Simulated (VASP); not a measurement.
# Cs (Im-3m) in VASP: further runs

Aim: see how the results for Cs move with the level of theory and the settings. Levels: r2SCAN, PBE. Tasks: electric field gradients.

Everything below comes from runs of VASP 6.6.1. Logs are shortened: lines on timing, memory, paths and dates and some standing lists are left out, and cuts for length are marked.

## (1) The cell of the first run

The structure is cubic, space group Im-3m (No. 229). Conventional cell: a = 6.215 Å, b = 6.215 Å, c = 6.215 Å, α = 90.00°, β = 90.00°, γ = 90.00°.

## (2) Electric field gradients, r2SCAN (120.03 Å³/atom)

Input file POSCAR:

```
Cs
1.0
   -3.1074680189      3.1074680189      3.1074680189
    3.1074680189     -3.1074680189      3.1074680189
    3.1074680189      3.1074680189     -3.1074680189
Cs
1
Direct
    0.0000000000      0.0000000000      0.0000000000
```

Input file INCAR.step1:

```
PREC = Accurate
ENCUT = 440
ISMEAR = -1
SIGMA = 0.03
LREAL = F
LASPH = T
NELM = 120
NBANDS = 10
GGA = PE
ALGO = Normal
EDIFF = 1E-5
LWAVE = T
LCHARG = F
GGA_COMPAT = F
```

Input file INCAR.step2:

```
PREC = Accurate
ENCUT = 440
EDIFF = 1E-8
ISMEAR = -1
SIGMA = 0.03
LREAL = F
LASPH = T
NELM = 120
ALGO = Normal
ISIF = 2
LWAVE = F
LCHARG = F
METAGGA = R2SCAN
LMIXTAU = T
LEFG = T
NBANDS = 10
ISTART = 1
GGA_COMPAT = F
```

Input file KPOINTS:

```
regular mesh
0
Gamma
  9 9 9
```

Potentials or basis: VASP PAW PBE potentials, release 64 (Cs_sv).

On the command line:

```console
> cat potpaw_PBE.64/Cs_sv/POTCAR > POTCAR
> cp INCAR.step1 INCAR
> mpirun -np 1 vasp_std > vasp.out
> cp INCAR.step2 INCAR
> mpirun -np 1 vasp_std > vasp.out
```

OUTCAR:

```text
PREC = Accurate
   ENCUT = 440
   EDIFF = 1E-8
   ISMEAR = -1
   LREAL = F
   LASPH = T
   NELM = 120
   ISIF = 2
   METAGGA = R2SCAN
   ISTART = 1

 ion  position               nearest neighbor table
   1  0.000  0.000  0.000-

  LATTYP: Found a body centered cubic cell.
 ALAT       =     6.2149360378

  Lattice vectors:

 A1 = (  -3.1074680189,   3.1074680189,   3.1074680189)
 A2 = (   3.1074680189,  -3.1074680189,   3.1074680189)
 A3 = (   3.1074680189,   3.1074680189,  -3.1074680189)

Analysis of symmetry for initial positions (statically):
=====================================================================
 Subroutine PRICEL returns:
 Original cell was already a primitive cell.

 Routine SETGRP: Setting up the symmetry group for a
 body centered cubic supercell.

 Subroutine GETGRP returns: Found 48 space group operations
 (whereof 48 operations were pure point group operations)
 out of a pool of 48 trial point group operations.

The static configuration has the point symmetry O_h .

Analysis of symmetry for dynamics (positions and initial velocities):
=====================================================================
 Subroutine PRICEL returns:
 Original cell was already a primitive cell.

 Routine SETGRP: Setting up the symmetry group for a
 body centered cubic supercell.

 Subroutine GETGRP returns: Found 48 space group operations
 (whereof 48 operations were pure point group operations)
 out of a pool of 48 trial point group operations.

The dynamic configuration has the point symmetry O_h .

 Subroutine INISYM returns: Found 48 space group operations
 (whereof 48 operations are pure point group operations),
 and found     1 'primitive' translations

----------------------------------------------------------------------------------------

                                     Primitive cell

  volume of cell :     120.0273

  direct lattice vectors                    reciprocal lattice vectors
    -3.107468019  3.107468019  3.107468019     0.000000000  0.160902702  0.160902702
     3.107468019 -3.107468019  3.107468019     0.160902702  0.000000000  0.160902702
     3.107468019  3.107468019 -3.107468019     0.160902702  0.160902702  0.000000000

  length of vectors
     5.382292492  5.382292492  5.382292492     0.227550783  0.227550783  0.227550783

  position of ions in fractional coordinates (direct lattice)
     0.000000000  0.000000000  0.000000000

  ion indices of the primitive-cell ions
   primitive index   ion index
                 1           1

----------------------------------------------------------------------------------------

 KPOINTS: regular mesh

Automatic generation of k-mesh.
 Grid dimensions read from file:
 generate k-points for:    9    9    9

 Generating k-lattice:

  Cartesian coordinates                     Fractional coordinates (reciprocal lattice)
     0.000000000  0.017878078  0.017878078     0.111111111  0.000000000  0.000000000
     0.017878078  0.000000000  0.017878078     0.000000000  0.111111111  0.000000000
     0.017878078  0.017878078  0.000000000     0.000000000  0.000000000  0.111111111

  Length of vectors
     0.025283420  0.025283420  0.025283420

  Shift w.r.t. Gamma in fractional coordinates (k-lattice)
     0.000000000  0.000000000  0.000000000

 Subroutine IBZKPT returns following result:
 ===========================================

 Found     35 irreducible k-points:

 Following reciprocal coordinates:
            Coordinates               Weight
  0.000000  0.000000  0.000000      1.000000
  0.111111  0.000000  0.000000     12.000000
  0.222222  0.000000  0.000000     12.000000
  0.333333  0.000000  0.000000     12.000000
  0.444444  0.000000  0.000000     12.000000
  0.111111  0.111111  0.000000     24.000000
[... 16 lines left out ...]
 -0.333333  0.444444  0.111111     48.000000
 -0.444444 -0.444444  0.111111     24.000000
 [... further k-points ...]
   k-points           NKPTS =     35   k-points in BZ     NKDIM =     35   number of bands    NBANDS=     10
   number of dos      NEDOS =    301   number of ions     NIONS =      1
   total plane-waves  NPLWV =  64000
   dimension x,y,z NGX =    40 NGY =   40 NGZ =   40
   dimension x,y,z NGXF=    80 NGYF=   80 NGZF=   80
   ions per type =               1
   NGX,Y,Z   is equivalent  to a cutoff of  12.36, 12.36, 12.36 a.u.
   NGXF,Y,Z  is equivalent  to a cutoff of  24.71, 24.71, 24.71 a.u.
 SYSTEM =  unknown system
   PREC   = accura    normal or accurate (medium, high low for compatibility)
   ISTART =      1    job   : 0-new  1-cont  2-samecut
   ICHARG =      0    charge: 1-file 2-atom 10-const
   ISPIN  =      1    spin polarized calculation?
   LNONCOLLINEAR =      F non collinear calculations
   LSORBIT =      F    spin-orbit coupling
   LASPH  =      T    aspherical Exc in radial PAW
   ENCUT  =  440.0 eV  32.34 Ry    5.69 a.u.   9.21  9.21  9.21*2*pi/ulx,y,z
   NELM   =    120;   NELMIN=  2; NELMDL=  0     # of ELM steps
   EDIFF  = 0.1E-07   stopping-criterion for ELM
   LREAL  =      F    real-space projection
   EDIFFG = 0.1E-06   stopping-criterion for IOM
   NSW    =      0    number of steps for IOM
   IBRION =     -1    ionic relax: 0-MD 1-quasi-New 2-CG
   NFREE  =      0    steps in history (QN), initial steepest desc. (CG)
   ISIF   =      2    stress and relaxation
   ISYM   =      2    0-nonsym 1-usesym 2-fastsym
   POTIM  = 0.5000    time-step for ionic-motion
   TEBEG  =    0.0;   TEEND  =   0.0 temperature during run
   PSTRESS=    0.0 pullay stress
   NELECT =       9.0000    total number of electrons
   NUPDOWN=      -1.0000    fix difference up-down
   EMIN   =  10.00;   EMAX   =-10.00  energy-range for DOS
   EFERMI =   0.00;   METHOD = LEGACY
   ISMEAR =    -1;   SIGMA  =   0.03  broadening in eV -4-tet -1-fermi 0-gaus
   EFERMI_NEDOS =   21; number of points for ismear=-14 and -15
   IALGO  =     38    algorithm
   IMIX   =      4    mixing-type and parameters
     AMIX     =   0.40;   BMIX     =  1.00
     AMIX_MAG =   1.60;   BMIX_MAG =  1.00
  volume/ion in A,a.u.               =     120.03       809.98
  Fermi-wavevector in a.u.,A,eV,Ry     =   0.690339  1.304551  6.484098  0.476568
  Thomas-Fermi vector in A             =   1.771679
   LORBIT       =      0    0 simple, 1 ext, 2 COOP (PROOUT), +10 PAW based schemes
   METAGGA = R2SCAN    functional components
   LHFCALC =     F    Hartree Fock is set to
   AEXX    =    0.0000 exact exchange contribution
   IVDW    =     0    specifies the selected vdW correction
   LEPSILON=     F    determine dielectric tensor
   LRPA    =     F    only Hartree local field effects (RPA)
 non-spin polarized calculation
  energy-cutoff  :      440.00
  volume of cell :      120.03
 maximum number of plane-waves:      2530
 NGX is ok and might be reduce to    40

 number of electron       9.0000001 magnetization

 Free energy of the ion-electron system (eV)
  ---------------------------------------------------
  ext. energy  EPLUGINS =         0.00000000
  ---------------------------------------------------
  free energy    TOTEN  =       -25.02140375 eV

  energy without entropy =      -25.01792947  energy(sigma->0) =      -25.01966661

 E-fermi :   0.4418     XC(G=0):  -5.5225

 val. band max:        0.4166696308   @ k =  -0.3333   0.4444   0.1111
 cond. band min:       0.5298759279   @ k =  -0.4444   0.4444   0.1111
 fundamental gap:      0.1132062972
 Fermi energy:         0.4418394158

 k-point     1 :       0.0000    0.0000    0.0000
  band No.  band energies     occupation
      1     -24.3811      2.00000
      2     -10.7548      2.00000
      3     -10.7548      2.00000
      4     -10.7548      2.00000
      5      -1.2973      2.00000
      6       3.2217      0.00000
      7       3.2217      0.00000
      8       3.2217      0.00000
      9       4.0671      0.00000
     10       4.0671      0.00000

 k-point     2 :       0.1111    0.0000    0.0000
  band No.  band energies     occupation
      1     -24.3804      2.00000
      2     -10.7694      2.00000
      3     -10.7594      2.00000
      4     -10.7548      2.00000
      5      -1.1596      2.00000
      6       3.0472      0.00000
      7       3.0596      0.00000
      8       3.3569      0.00000
      9       3.8626      0.00000
     10       4.0324      0.00000
[... 274 lines left out ...]
 k-point    24 :      -0.4444   -0.4444    0.1111
  band No.  band energies     occupation
      1     -24.3740      2.00000
      2     -10.8630      2.00000
      3     -10.8117      2.00000
      4     -10.7737      2.00000
      5       0.9110      0.00000
      6       1.1835      0.00000
      7       2.2206      0.00000
      8       3.3128      0.00000
      9       4.3088      0.00000
     10       5.1157      0.00000

 [... further k-points ...]
[... 5 lines left out ...]
  --------------------------------------------------------------------------------------
  -------------------------------------------------------------------------------------
  Total        0.0227352      0.0227352      0.0227352     -0.0000000      0.0000000     -0.0000000
  in kB        0.3034799      0.3034799      0.3034799     -0.0000000      0.0000000     -0.0000000
  external PRESSURE =       0.3034799 kB  Pullay stress =       0.0000000 kB

 VOLUME and BASIS-vectors are now :
 -----------------------------------------------------------------------------
  energy-cutoff  :      440.00
  volume of cell :      120.03
      direct lattice vectors                 reciprocal lattice vectors
    -3.107468019  3.107468019  3.107468019     0.000000000  0.160902702  0.160902702
     3.107468019 -3.107468019  3.107468019     0.160902702  0.000000000  0.160902702
     3.107468019  3.107468019 -3.107468019     0.160902702  0.160902702  0.000000000

 POSITION                                       TOTAL-FORCE (eV/Angst)
 -----------------------------------------------------------------------------------
      0.00000      0.00000      0.00000         0.000000      0.000000      0.000000
 -----------------------------------------------------------------------------------
    total drift:                               -0.000000     -0.000000     -0.000000

  FREE ENERGIE OF THE ION-ELECTRON SYSTEM (eV)
  ---------------------------------------------------
  free  energy   TOTEN  =       -25.0214037465 eV

  energy  without entropy=      -25.0179294650  energy(sigma->0) =      -25.01966661

 Electric field gradients (V/A^2)
---------------------------------------------------------------------
 ion       V_xx      V_yy      V_zz      V_xy      V_xz      V_yz
---------------------------------------------------------------------
   1       0.000     0.000    -0.000     0.000     0.000     0.000
---------------------------------------------------------------------

 Electric field gradients after diagonalization (V/A^2)
 (convention: |V_zz| > |V_xx| > |V_yy|)
----------------------------------------------------------------------
 ion       V_xx      V_yy      V_zz     asymmetry (V_yy - V_xx)/ V_zz
----------------------------------------------------------------------
   1      -0.000    -0.000     0.000       0.000
----------------------------------------------------------------------

           NMR quadrupolar parameters

 Cq : quadrupolar parameter    Cq=e*Q*V_zz/h
 eta: asymmetry parameters     (V_yy - V_xx)/ V_zz
 Q  : nuclear electric quadrupole moment in mb (millibarn)
----------------------------------------------------------------------
 ion       Cq(MHz)       eta       Q (mb)
----------------------------------------------------------------------
   1       0.000       0.000       1.000
----------------------------------------------------------------------
```

It took 3.4 min on 1 thread of Intel Xeon (Emerald Rapids), shared host; peak memory 0.26 GiB.

What came out:

| Quantity | Value |
| --- | --- |
| Free energy | -25.0214 eV |
| Pressure | 0.0 GPa |
| Band gap on the k mesh | zero (an odd number of electrons rules out a gap without spin polarisation) |
| Largest electric field gradient by atom | under 0.05 V/Å² on every atom |

Levels at points of the mesh, in eV from the Fermi level:
```csv
k point,band 2,band 3,band 4,band 5,band 6,band 7,band 8,band 9
"(0.00, 0.00, 0.00)",-11.20,-11.20,-11.20,-1.74,2.78,2.78,2.78,3.63
```

Caveat: the PAW data sets were made with another functional, which shifts forces and pressure a little; spin-orbit coupling is left out, which moves the levels of the heavy elements.

(Part 1 of 2 ends here.)

The gap in the log of VASP goes by the Fermi energy; the results here count the filled bands.